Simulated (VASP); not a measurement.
Here is a VASP 6.6.1 calculation.

Contents of INCAR:

```
PREC = Accurate ; ENCUT = 520
EDIFF = 1E-6 ; ISMEAR = -1
SIGMA = 0.01 ; LREAL = Auto
LASPH = True ; NELM = 120
ALGO = Normal ; ISIF = 2
LWAVE = False ; LCHARG = True
GGA = PE ; LELF = True
LVHAR = True ; NBANDS = 88
GGA_COMPAT = False
```

File KPOINTS:

```
Automatic mesh
0
Gamma
  1 1 1
  0.25 0.25 0.25
```

POSCAR

```
Si15GeC15
1.0
    6.1879230300      0.0000000600      0.0000000000
   -3.0939615600      5.3588985100      0.0000000000
    0.0000000000      0.0000000000     10.1287833600
Si Ge C
15 1 15
Direct
    0.3389798123      0.1751757340      0.9346437438
    0.0083176420      0.0093433379      0.6870892340
   -0.0052927804     -0.0041876142      0.1881241737
    0.3373626485      0.6690190107      0.9352355227
    0.1614881837      0.8331223258      0.4377960158
    0.0022069418      0.5064611682      0.6886721487
    0.0015106861      0.4995931524      0.1852771388
    0.8365478506      0.1691487436      0.9368990986
    0.6795022093      0.3108252482      0.4296248469
    0.5034382301      0.0123133457      0.6883537491
    0.4964345853     -0.0078368772      0.1879944444
    0.8365536638      0.6704558676      0.9354520344
    0.6681178522      0.8260945699      0.4556073356
    0.5194047736      0.5369232060      0.6710050712
    0.4967943360      0.4967563698      0.1867495762
    0.1925472975      0.3343660988      0.4417466384
    0.3474984576      0.1901577306      0.7432492860
    0.1614837459      0.3294678910      0.2442987388
    0.0022788736      0.0025680650     -0.0003423906
    0.3375471728      0.6761486475      0.7475571084
    0.1633642965      0.8320855455      0.2506105531
   -0.0057631003      0.5062898645      0.5036282067
    0.0020642139      0.5042448546     -0.0015075848
    0.8382373070      0.1721540253      0.7495438228
    0.6657508533      0.3300506544      0.2476724905
    0.4941612708     -0.0032751189      0.5031603322
    0.5012581760      0.0019276293     -0.0004183128
    0.8420326992      0.6771272012      0.7498019979
    0.6590569461      0.8226852873      0.2575767402
    0.9962744212      0.9941585813      0.5035361917
    0.5042929237      0.5052366573      0.0001563860
```

Potentials or basis: VASP PAW PBE potentials, release 64 (Si, Ge_d, C).

Launch:

```sh
$ cat potpaw_PBE.64/Si/POTCAR potpaw_PBE.64/Ge_d/POTCAR potpaw_PBE.64/C/POTCAR > POTCAR
$ mpirun -np 1 vasp_std > vasp.out
```

**Question.** Estimate the band gap on the k mesh.

**Answer.** 0.49 eV.

**Question.** Predict the largest force.

**Answer.** 0.930 eV/Å.

Stress tensor (GPa, compression positive):
```
-1.22  0.15 -0.17
 0.15  0.96  2.47
-0.17  2.47 -0.45
```

Caveat: the k points lie up to 0.59 Å⁻¹ apart.

The PBE single point behind this (31 atoms in its input) took 6.6 min of wall time on one MPI rank of Intel Xeon 8481C. The host was shared with other jobs.
